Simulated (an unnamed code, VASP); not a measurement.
Hf3SnS4 in VASP and in the unnamed code

```xyz
8
Lattice="5.3694 0.0000 0.0000 0.0000 5.3694 0.0000 0.0000 0.0000 5.3694" Properties=species:S:1:pos:R:3 pbc="T T T"
Hf    0.0000    2.6847    2.6847
Hf    2.6847    0.0000    2.6847
Hf    2.6847    2.6847    0.0000
Sn    0.0000    0.0000    0.0000
S     2.6847    2.6847    2.6847
S     2.6847    0.0000    0.0000
S     0.0000    2.6847    0.0000
S     0.0000    0.0000    2.6847
```

Alike in both runs: functional PBE; k mesh 2 × 2 × 2; occupations gaussian, width 0.15 eV; no spin polarisation.

The unnamed code relaxed the structure, and its values are those at the end. VASP's run is a single point on that final structure, the one shown.

|  | VASP | unnamed code |
| --- | --- | --- |
| version | VASP 6.6.1 | unnamed code |
| potentials or method | VASP PAW PBE potentials, release 64 (Hf_pv, Sn_d, S) | scalar-relativistic, plane waves, PAW |
| plane-wave cutoff (eV) | 500 | 420 |
| valence electrons in the cell | 68 | 116 |

VASP gave:

* gap on the k mesh at the Fermi level (eV): none
* pressure (GPa): -0.7

Q: What did the unnamed code give for the same quantities?

A: gap on the k mesh at the Fermi level (eV): none; pressure (GPa): -0.2.

A gap of «none» marks a metal or a gap that the smearing closes. VASP's potentials hold 68 valence electrons a cell and the unnamed code's 116, so a difference there can come from the potentials and not from the codes.

The k mesh is coarse, so the values compare programs but aren't converged. Neither program's run includes spin-orbit coupling.

Cost of the runs:

- unnamed code: 27 s of wall time on 1 thread of an Intel Xeon at 2.7 GHz, started by `dft run input.yaml --threads 1 --pin off --max-ram 2560MiB --backend cpu --events-out ev --progress --plain --runs-dir out`.

Each time is that of a single run on a host shared with other jobs, which can slow it. The unnamed code's time covers its whole relaxation, of 6 steps. The unnamed code was a development build.
